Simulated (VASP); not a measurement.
# Al (I4/mmm) in VASP: notebook

Al is run at these levels: PBEsol; tasks: electric field gradients.

Everything below comes from runs of VASP 6.6.1. Logs are shortened: lines on timing, memory, paths and dates and some standing lists are left out, and cuts for length are marked.

## (1) The cell of the first run

Symmetry: I4/mmm, No. 139, tetragonal system. The conventional cell has a = 2.805 Å, b = 2.805 Å, c = 4.048 Å, α = 90.00°, β = 90.00°, γ = 90.00°. Within 3.7 Å of Al (site symmetry 4/mmm) lie 12 Al at 2.81 to 2.83 Å.

## (2) Electric field gradients, PBEsol (equal xx and yy strain of -2 %)

Contents of INCAR:

```
SYSTEM = Al
  PREC = Accurate
  ENCUT = 400
  EDIFF = 1E-8
  ISMEAR = -1
  SIGMA = 0.05
  LREAL = .False.
  LASPH = .True.
  NELM = 120
  ALGO = Normal
  ISIF = 2
  LWAVE = .False.
  LCHARG = .False.
  GGA = PS
  LEFG = .True.
  NBANDS = 8
  GGA_COMPAT = .False.
```

Contents of KPOINTS:

```
Automatic mesh
0
Gamma
  14 14 14
  0 0 0
```

Contents of POSCAR:

```
Al
1.0
    0.0000000000      1.9835004000      2.0239800000
    1.9835004000      0.0000000000      2.0239800000
    1.9835004000      1.9835004000      0.0000000000
Al
1
Direct
    0.0000000000      0.0000000000      0.0000000000
```

Potentials or basis: VASP PAW PBE potentials, release 64 (Al).

Command:

```sh
> cat potpaw_PBE.64/Al/POTCAR > POTCAR
> mpirun -np 1 vasp_std > vasp.out
```

OUTCAR:

```text
SYSTEM = Al
   PREC = Accurate
   ENCUT = 400
   EDIFF = 1E-8
   ISMEAR = -1
   LREAL = .False.
   LASPH = .True.
   NELM = 120
   ISIF = 2
   GGA = PS

 ion  position               nearest neighbor table
   1  0.000  0.000  0.000-

  LATTYP: Found a body centered tetragonal cell.
 ALAT       =     2.8050931667
 C/A-ratio  =     1.4430750636

  Lattice vectors:

 A1 = (  -1.9835004000,   0.0000000000,   2.0239800000)
 A2 = (   1.9835004000,   0.0000000000,   2.0239800000)
 A3 = (   0.0000000000,   1.9835004000,  -2.0239800000)

Analysis of symmetry for initial positions (statically):
=====================================================================
 Subroutine PRICEL returns:
 Original cell was already a primitive cell.

 Routine SETGRP: Setting up the symmetry group for a
 body centered tetragonal supercell.

 Subroutine GETGRP returns: Found 16 space group operations
 (whereof 16 operations were pure point group operations)
 out of a pool of 16 trial point group operations.

The static configuration has the point symmetry D_4h.

Analysis of symmetry for dynamics (positions and initial velocities):
=====================================================================
 Subroutine PRICEL returns:
 Original cell was already a primitive cell.

 Routine SETGRP: Setting up the symmetry group for a
 body centered tetragonal supercell.

 Subroutine GETGRP returns: Found 16 space group operations
 (whereof 16 operations were pure point group operations)
 out of a pool of 16 trial point group operations.

The dynamic configuration has the point symmetry D_4h.

 Subroutine INISYM returns: Found 16 space group operations
 (whereof 16 operations are pure point group operations),
 and found     1 'primitive' translations

----------------------------------------------------------------------------------------

                                     Primitive cell

  volume of cell :      15.9258

  direct lattice vectors                    reciprocal lattice vectors
     0.000000000  1.983500400  2.023980000    -0.252079606  0.252079606  0.247038014
     1.983500400  0.000000000  2.023980000     0.252079606 -0.252079606  0.247038014
     1.983500400  1.983500400  0.000000000     0.252079606  0.252079606 -0.247038014

  length of vectors
     2.833861125  2.833861125  2.805093167     0.433723456  0.433723456  0.433723456

  position of ions in fractional coordinates (direct lattice)
     0.000000000  0.000000000  0.000000000

  ion indices of the primitive-cell ions
   primitive index   ion index
                 1           1

----------------------------------------------------------------------------------------

 KPOINTS: Automatic mesh

Automatic generation of k-mesh.
 Grid dimensions read from file:
 generate k-points for:   14   14   14

 Generating k-lattice:

  Cartesian coordinates                     Fractional coordinates (reciprocal lattice)
    -0.018005686  0.018005686  0.017645572     0.071428571  0.000000000  0.000000000
     0.018005686 -0.018005686  0.017645572     0.000000000  0.071428571  0.000000000
     0.018005686  0.018005686 -0.017645572    -0.000000000 -0.000000000  0.071428571

  Length of vectors
     0.030980247  0.030980247  0.030980247

  Shift w.r.t. Gamma in fractional coordinates (k-lattice)
     0.000000000  0.000000000  0.000000000

 Subroutine IBZKPT returns following result:
 ===========================================

 Found    244 irreducible k-points:

 Following reciprocal coordinates:
            Coordinates               Weight
  0.000000  0.000000  0.000000      1.000000
  0.071429  0.000000  0.000000      8.000000
  0.142857  0.000000  0.000000      8.000000
  0.214286 -0.000000  0.000000      8.000000
  0.285714 -0.000000  0.000000      8.000000
  0.357143 -0.000000  0.000000      8.000000
[... 16 lines left out ...]
  0.214286  0.142857  0.000000      8.000000
  0.285714  0.142857  0.000000      8.000000
 [... further k-points ...]
   k-points           NKPTS =    244   k-points in BZ     NKDIM =    244   number of bands    NBANDS=      8
   number of dos      NEDOS =    301   number of ions     NIONS =      1
   total plane-waves  NPLWV =   5832
   dimension x,y,z NGX =    18 NGY =   18 NGZ =   18
   dimension x,y,z NGXF=    36 NGYF=   36 NGZF=   36
   ions per type =               1
   NGX,Y,Z   is equivalent  to a cutoff of  10.56, 10.56, 10.67 a.u.
   NGXF,Y,Z  is equivalent  to a cutoff of  21.12, 21.12, 21.34 a.u.
 SYSTEM =  Al
   PREC   = accura    normal or accurate (medium, high low for compatibility)
   ISTART =      0    job   : 0-new  1-cont  2-samecut
   ICHARG =      2    charge: 1-file 2-atom 10-const
   ISPIN  =      1    spin polarized calculation?
   LNONCOLLINEAR =      F non collinear calculations
   LSORBIT =      F    spin-orbit coupling
   LASPH  =      T    aspherical Exc in radial PAW
   ENCUT  =  400.0 eV  29.40 Ry    5.42 a.u.   4.62  4.62  4.57*2*pi/ulx,y,z
   NELM   =    120;   NELMIN=  2; NELMDL= -5     # of ELM steps
   EDIFF  = 0.1E-07   stopping-criterion for ELM
   LREAL  =      F    real-space projection
   EDIFFG = 0.1E-06   stopping-criterion for IOM
   NSW    =      0    number of steps for IOM
   IBRION =     -1    ionic relax: 0-MD 1-quasi-New 2-CG
   NFREE  =      0    steps in history (QN), initial steepest desc. (CG)
   ISIF   =      2    stress and relaxation
   ISYM   =      2    0-nonsym 1-usesym 2-fastsym
   POTIM  = 0.5000    time-step for ionic-motion
   TEBEG  =    0.0;   TEEND  =   0.0 temperature during run
   PSTRESS=    0.0 pullay stress
   NELECT =       3.0000    total number of electrons
   NUPDOWN=      -1.0000    fix difference up-down
   EMIN   =  10.00;   EMAX   =-10.00  energy-range for DOS
   EFERMI =   0.00;   METHOD = LEGACY
   ISMEAR =    -1;   SIGMA  =   0.05  broadening in eV -4-tet -1-fermi 0-gaus
   EFERMI_NEDOS =   21; number of points for ismear=-14 and -15
   IALGO  =     38    algorithm
   IMIX   =      4    mixing-type and parameters
     AMIX     =   0.40;   BMIX     =  1.00
     AMIX_MAG =   1.60;   BMIX_MAG =  1.00
  volume/ion in A,a.u.               =      15.93       107.47
  Fermi-wavevector in a.u.,A,eV,Ry     =   0.938458  1.773429 11.982705  0.880704
  Thomas-Fermi vector in A             =   2.065672
   LORBIT       =      0    0 simple, 1 ext, 2 COOP (PROOUT), +10 PAW based schemes
   GGA     = PS    functional components
   LHFCALC =     F    Hartree Fock is set to
   AEXX    =    0.0000 exact exchange contribution
   IVDW    =     0    specifies the selected vdW correction
   LEPSILON=     F    determine dielectric tensor
   LRPA    =     F    only Hartree local field effects (RPA)
 non-spin polarized calculation
  energy-cutoff  :      400.00
  volume of cell :       15.93
 maximum number of plane-waves:       302
   NGX =  9   NGY =  9   NGZ =  9

 number of electron       3.0000000 magnetization

 Free energy of the ion-electron system (eV)
  ---------------------------------------------------
  ext. energy  EPLUGINS =         0.00000000
  ---------------------------------------------------
  free energy    TOTEN  =        -4.08479875 eV

  energy without entropy =       -4.08085008  energy(sigma->0) =       -4.08282441

 E-fermi :   8.2983     XC(G=0): -10.3869

 val. band max:        8.2846275053   @ k =  -0.3571   0.2143   0.4286
 cond. band min:       8.3003606859   @ k =  -0.2857   0.1429   0.0714
 fundamental gap:      0.0157331805
 Fermi energy:         8.2982502933

 k-point     1 :       0.0000    0.0000    0.0000
  band No.  band energies     occupation
      1      -3.0531      2.00000
      2      20.9739      0.00000
      3      21.2007      0.00000
      4      21.2007      0.00000
      5      22.8595      0.00000
      6      22.8595      0.00000
      7      22.9247      0.00000
      8      25.0755      0.00000

 k-point     2 :       0.0714    0.0000    0.0000
  band No.  band energies     occupation
      1      -2.9111      2.00000
      2      18.9963      0.00000
      3      20.6288      0.00000
      4      20.7866      0.00000
      5      23.4501      0.00000
      6      23.4986      0.00000
      7      23.5539      0.00000
      8      26.5198      0.00000
[... 221 lines left out ...]
 k-point    23 :       0.2143    0.1429    0.0000
  band No.  band energies     occupation
      1      -1.8108      2.00000
      2      15.5044      0.00000
      3      17.5501      0.00000
      4      18.6811      0.00000
      5      19.9188      0.00000
      6      21.7671      0.00000
      7      27.3596      0.00000
      8      27.9586      0.00000

 k-point    24 :       0.2857    0.1429    0.0000
  band No.  band energies     occupation
      1      -1.0256      2.00000
      2      12.7733      0.00000
      3      17.1408      0.00000
      4      18.2411      0.00000
      5      18.7601      0.00000
      6      23.1645      0.00000
      7      27.2076      0.00000
      8      27.2728      0.00000

 [... further k-points ...]

------------------------ aborting loop because EDIFF is reached ----------------------------------------

  FORCE on cell =-STRESS in cart. coord.  units (eV):
  Direction    XX          YY          ZZ          XY          YZ          ZX
  --------------------------------------------------------------------------------------
  -------------------------------------------------------------------------------------
  Total        0.1611901      0.1611901      0.0415725      0.0000000      0.0000000     -0.0000000
  in kB       16.2161691     16.2161691      4.1823071      0.0000000      0.0000000     -0.0000000
  external PRESSURE =      12.2048817 kB  Pullay stress =       0.0000000 kB

 VOLUME and BASIS-vectors are now :
 -----------------------------------------------------------------------------
  energy-cutoff  :      400.00
  volume of cell :       15.93
      direct lattice vectors                 reciprocal lattice vectors
     0.000000000  1.983500400  2.023980000    -0.252079606  0.252079606  0.247038014
     1.983500400  0.000000000  2.023980000     0.252079606 -0.252079606  0.247038014
     1.983500400  1.983500400  0.000000000     0.252079606  0.252079606 -0.247038014

 POSITION                                       TOTAL-FORCE (eV/Angst)
 -----------------------------------------------------------------------------------
      0.00000      0.00000      0.00000         0.000000      0.000000     -0.000000
 -----------------------------------------------------------------------------------
    total drift:                                0.000000      0.000000      0.000000

  FREE ENERGIE OF THE ION-ELECTRON SYSTEM (eV)
  ---------------------------------------------------
  free  energy   TOTEN  =        -4.0847987460 eV

  energy  without entropy=       -4.0808500835  energy(sigma->0) =       -4.08282441

 Electric field gradients (V/A^2)
---------------------------------------------------------------------
 ion       V_xx      V_yy      V_zz      V_xy      V_xz      V_yz
---------------------------------------------------------------------
   1      -0.498    -0.498     0.996     0.000    -0.000    -0.000
---------------------------------------------------------------------

 Electric field gradients after diagonalization (V/A^2)
 (convention: |V_zz| > |V_xx| > |V_yy|)
----------------------------------------------------------------------
 ion       V_xx      V_yy      V_zz     asymmetry (V_yy - V_xx)/ V_zz
----------------------------------------------------------------------
   1      -0.498    -0.498     0.996       0.000
----------------------------------------------------------------------

           NMR quadrupolar parameters

 Cq : quadrupolar parameter    Cq=e*Q*V_zz/h
 eta: asymmetry parameters     (V_yy - V_xx)/ V_zz
 Q  : nuclear electric quadrupole moment in mb (millibarn)
----------------------------------------------------------------------
 ion       Cq(MHz)       eta       Q (mb)
----------------------------------------------------------------------
   1       0.002       0.000       1.000
----------------------------------------------------------------------
```

It took 18 s on 1 thread of Intel Xeon 8481C, shared host; peak memory 0.13 GiB.

Results:

```
Free energy                             : -4.0848 eV
Pressure                                : 1.2 GPa
Band gap on the k mesh                  : zero (an odd number of electrons rules out a gap without spin polarisation)
Largest electric field gradient by atom : Al +1.0 V/Å²
```

Stress tensor (GPa, compression positive):
```
1.62 0.00 0.00
0.00 1.62 0.00
0.00 0.00 0.42
```

Levels at points of the mesh, in eV from the Fermi level:
```
           k point  band 1  band 2  band 3  band 4  band 5  band 6
(0.00, 0.00, 0.00)  -11.35   12.68   12.90   12.90   14.56   14.56
(0.50, 0.00, 0.00)   -4.71   -4.40   11.38   11.52   11.86   12.06
(0.50, 0.50, 0.00)   -3.18   -1.87    5.45    6.04    6.04    9.67
(0.50, 0.00, 0.50)   -2.88   -1.45    5.21    5.59    5.73    9.30
```

Electric field gradients, principal values (V/Å²):
```csv
atom,least,middle,greatest (by size)
1 Al,-0.498,-0.498,0.996
```

Caveat: the cell differs from its parent crystal (equal xx and yy strain of -2 %); without QUAD_EFG the Cq values of the log hold for a quadrupole moment of 1 mb, not for the nuclei; the PAW data sets were made with another functional, which shifts forces and pressure a little.

## (3) Electric field gradients, PBEsol (equal xx and yy strain of +1 %)

Contents of INCAR:

```
SYSTEM = Al
  PREC = Accurate
  ENCUT = 400
  EDIFF = 1E-8
  ISMEAR = -1
  SIGMA = 0.05
  LREAL = .FALSE.
  LASPH = .TRUE.
  NELM = 120
  ALGO = Normal
  ISIF = 2
  LWAVE = .FALSE.
  LCHARG = .FALSE.
  GGA = PS
  LEFG = .TRUE.
  NBANDS = 8
  GGA_COMPAT = .FALSE.
```

Contents of KPOINTS:

```
regular mesh
0
G
  14 14 14
  0 0 0
```

Contents of POSCAR:

```
Al
1.0
    0.0000000000      2.0442198000      2.0239800000
    2.0442198000      0.0000000000      2.0239800000
    2.0442198000      2.0442198000      0.0000000000
Al
1
Direct
    0.0000000000      0.0000000000      0.0000000000
```

Potentials or basis: VASP PAW PBE potentials, release 64 (Al).

Command:

```sh
> cat potpaw_PBE.64/Al/POTCAR > POTCAR
> mpirun -np 1 vasp_std > vasp.out
```

OUTCAR:

```text
SYSTEM = Al
   PREC = Accurate
   ENCUT = 400
   EDIFF = 1E-8
   ISMEAR = -1
   LREAL = .FALSE.
   LASPH = .TRUE.
   NELM = 120
   ISIF = 2
   GGA = PS

 ion  position               nearest neighbor table
   1  0.000  0.000  0.000-

  LATTYP: Found a body centered tetragonal cell.
 ALAT       =     2.8909633656
 C/A-ratio  =     1.4002114479

  Lattice vectors:

 A1 = (   0.0000000000,  -2.0442198000,  -2.0239800000)
 A2 = (   0.0000000000,   2.0442198000,  -2.0239800000)
 A3 = (   2.0442198000,   0.0000000000,   2.0239800000)
[... 468 lines left out ...]
    total drift:                                0.000000      0.000000     -0.000000

  FREE ENERGIE OF THE ION-ELECTRON SYSTEM (eV)
  ---------------------------------------------------
  free  energy   TOTEN  =        -4.0777922391 eV

  energy  without entropy=       -4.0733566765  energy(sigma->0) =       -4.07557446

 Electric field gradients (V/A^2)
---------------------------------------------------------------------
 ion       V_xx      V_yy      V_zz      V_xy      V_xz      V_yz
---------------------------------------------------------------------
   1       0.180     0.180    -0.361    -0.000    -0.000    -0.000
---------------------------------------------------------------------

 Electric field gradients after diagonalization (V/A^2)
 (convention: |V_zz| > |V_xx| > |V_yy|)
----------------------------------------------------------------------
 ion       V_xx      V_yy      V_zz     asymmetry (V_yy - V_xx)/ V_zz
----------------------------------------------------------------------
   1       0.180     0.180    -0.361       0.000
----------------------------------------------------------------------

           NMR quadrupolar parameters

 Cq : quadrupolar parameter    Cq=e*Q*V_zz/h
 eta: asymmetry parameters     (V_yy - V_xx)/ V_zz
 Q  : nuclear electric quadrupole moment in mb (millibarn)
----------------------------------------------------------------------
 ion       Cq(MHz)       eta       Q (mb)
----------------------------------------------------------------------
   1      -0.001       0.000       1.000
----------------------------------------------------------------------
```

stdout:

```text
POSCAR found type information on POSCAR Al
 POSCAR found :  1 types and       1 ions
 scaLAPACK will be used
 -----------------------------------------------------------------------------
|                                                                             |
|                                                                             |
|     You enforced a specific xc type in the INCAR file but a different       |
|     I HOPE YOU KNOW WHAT YOU ARE DOING!                                     |
|                                                                             |
 -----------------------------------------------------------------------------

 LDA part: xc-table for (Slater+PW92), standard interpolation
 POSCAR, INCAR and KPOINTS ok, starting setup
 FFT: planning ... GRIDC
 FFT: planning ... GRID_SOFT
 FFT: planning ... GRID
 WAVECAR not read
 entering main loop
ion   1
```

Wall time 20 s (1 thread of Intel Xeon (Emerald Rapids), shared host); peak memory 0.13 GiB.

What came out:

| Property | Result |
| --- | --- |
| Free energy | -4.0778 eV |
| Pressure | -3.4 GPa |
| Band gap on the k mesh | zero (an odd number of electrons rules out a gap without spin polarisation) |
| Largest electric field gradient by atom | Al -0.4 V/Å² |

Electric field gradients, principal values (V/Å²):
```csv
atom,least,middle,greatest (by size)
1 Al,0.180,0.180,-0.361
```

Caveat: the cell differs from its parent crystal (equal xx and yy strain of +1 %); the cell stands under tension; without QUAD_EFG the Cq values of the log hold for a quadrupole moment of 1 mb, not for the nuclei; the PAW data sets were made with another functional, which shifts forces and pressure a little.

(Continued in part 2 of 2.)
